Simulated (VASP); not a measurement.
Crystal: Mg3O.

```xyz
8
Lattice="6.1826 0.0000 0.0000 -3.0913 5.3543 0.0000 0.0000 0.0000 4.8379" Properties=species:S:1:pos:R:3 pbc="T T T"
Mg    0.0000    1.7843    1.2095
Mg   -1.5460    4.4621    1.2095
Mg    1.5460    4.4621    1.2095
Mg    3.0913    3.5699    3.6285
Mg    4.6373    0.8922    3.6285
Mg    1.5453    0.8922    3.6285
O     0.0000    3.5695    3.6285
O     3.0913    1.7848    1.2095
```

The cell was generated, and may not be a known phase.

* Program: VASP 6.6.1
* Task: relaxation of cell and atoms
* Functional: PBE
* Potentials or basis: VASP PAW PBE potentials, release 64 (Mg, O)
* Cutoff: 600 eV
* k mesh: 3 × 3 × 4
* Occupations: gaussian, width 0.1 eV
* Spin: no spin polarisation

At the start: pressure -4.5 GPa; volume 20.02 Å³/atom.

Where does the relaxation end?

Over 44 steps the energy falls by 814.0 meV/atom and the volume is 18.73 Å³/atom (-6.4 %); space group P6_3/mmc (No. 194, to 0.1 Å) before and after.

Step by step:
| step | energy change (eV) | largest force (eV/Å) | pressure (GPa) | volume (Å³) |
| --- | --- | --- | --- | --- |
| 1 | 0.0000 | 0.5559 | -4.55 | 160.15 |
| 3 | -0.4258 | 0.3961 | 0.77 | 139.63 |
| 5 | -0.4734 | 0.1567 | 0.64 | 139.88 |
| 7 | -0.4933 | 0.0181 | -0.03 | 141.88 |
| 9 | -0.5032 | 0.0008 | -1.41 | 146.27 |
| 11 | -0.5113 | 0.0021 | -1.59 | 146.92 |
| 13 | -0.5645 | 0.0266 | -2.32 | 149.80 |
| 15 | -0.7324 | 0.5976 | -4.34 | 160.37 |
| 17 | -0.7578 | 0.7268 | -4.54 | 161.70 |
| 19 | -0.9767 | 1.4727 | -5.18 | 167.04 |
| 21 | -1.2780 | 1.9437 | -5.77 | 171.31 |
| 23 | -1.3475 | 2.0527 | -6.00 | 172.74 |
| 25 | -1.3708 | 2.1627 | -6.26 | 174.53 |
| 27 | -1.4575 | 2.1166 | -6.08 | 173.06 |
| 29 | -2.1943 | 2.1454 | -5.45 | 166.39 |
| 31 | -4.6154 | 2.0698 | 0.69 | 140.93 |
| 33 | -5.0071 | 1.8782 | 5.48 | 131.59 |
| 35 | -5.5601 | 1.0454 | 9.00 | 127.58 |
| 37 | -6.3505 | 0.0469 | 4.45 | 138.12 |
| 39 | -6.4747 | 0.2076 | -0.03 | 147.73 |
| 41 | -6.4840 | 0.1802 | 0.11 | 147.72 |
| 43 | -6.5036 | 0.0846 | 0.10 | 151.02 |
| 44 | -6.5123 | 0.0209 | 0.08 | 149.86 |

Final structure:
```
CELL_PARAMETERS angstrom
7.79002 0.00000 0.00000
-3.89501 6.74635 0.00000
0.00000 0.00000 2.85161
ATOMIC_POSITIONS crystal
Mg 0.21033 0.42066 0.25000
Mg 0.21033 0.78967 0.25000
Mg 0.57934 0.78967 0.25000
Mg 0.78967 0.57934 0.75000
Mg 0.78967 0.21033 0.75000
Mg 0.42066 0.21033 0.75000
O 0.33333 0.66667 0.75000
O 0.66667 0.33333 0.25000
```

Caveat: the k points lie up to 0.55 Å⁻¹ apart in the final cell, too coarse for converged energies and pressures of a metal; a cell axis changed by over 15 % at a fixed basis, so the end point is rough.

The PBE cell relaxation behind this (8 atoms in its input) took 11 min on one MPI rank of Intel Xeon 6975P-C (Granite Rapids). Command: `mpirun -np 1 vasp_std > vasp.out`. The host was shared with other jobs, which can slow a run.
